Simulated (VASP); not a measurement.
Set up this calculation in VASP 6.6.1, as the native input.

```
Task                   : single point
Functional             : PBEsol
Potentials or basis    : VASP PAW PBE potentials, release 64 (Ca_sv, F)
Cutoff                 : 600 eV
k mesh                 : 6 × 6 × 6
Occupations            : methfessel-paxton, width 0.2879 eV
Spin                   : no spin polarisation
Dipole correction      : no
Further INCAR settings : ALGO = Normal; EDIFF = 1e-06; NBANDS = 20
```

The structure of Ca2F lies in POSCAR:

```
Ca2F
1.0
    1.8477826894     -3.2004534995     -0.0000007393
   -1.8477826894      1.0668163851      6.2688446622
   -1.8477826894     -3.2004534995     -0.0000007393
Ca F
2 1
Direct
    0.4976374544      0.7464561817      0.7511812728
    0.5023625456      0.2535438183      0.2488187272
    0.0000000000      1.0000000000      0.0000000000
```

One way to write it, as run:

INCAR

```
SYSTEM = Ca2F
ALGO = Normal
EDIFF = 1E-6
ENCUT = 600
GGA = PS
GGA_COMPAT = .False.
ISIF = 2
ISMEAR = 1
LASPH = .True.
LCHARG = .False.
LREAL = .False.
LWAVE = .False.
NBANDS = 20
NELM = 120
PREC = Accurate
SIGMA = 0.2879
```

KPOINTS

```
k-points
0
Gamma
  6 6 6
  0 0 0
```

Potentials or basis: VASP PAW PBE potentials, release 64 (Ca_sv, F).

Command:

```bash
$ cat potpaw_PBE.64/Ca_sv/POTCAR potpaw_PBE.64/F/POTCAR > POTCAR
$ mpirun -np 1 vasp_std > vasp.out
```

It gave:

| Property | Result |
| --- | --- |
| Pressure | 0.0 GPa |
| Largest force | 0.008 eV/Å |
| Band gap on the k mesh | zero (an odd number of electrons rules out a gap without spin polarisation) |

Caveat: the PAW data sets were made with another functional, which shifts forces and pressure a little.

Wall time 110 s on 1 thread of Oxide Virtual Turin-like Processor, with other jobs on the host, peak memory 0.2 GiB.
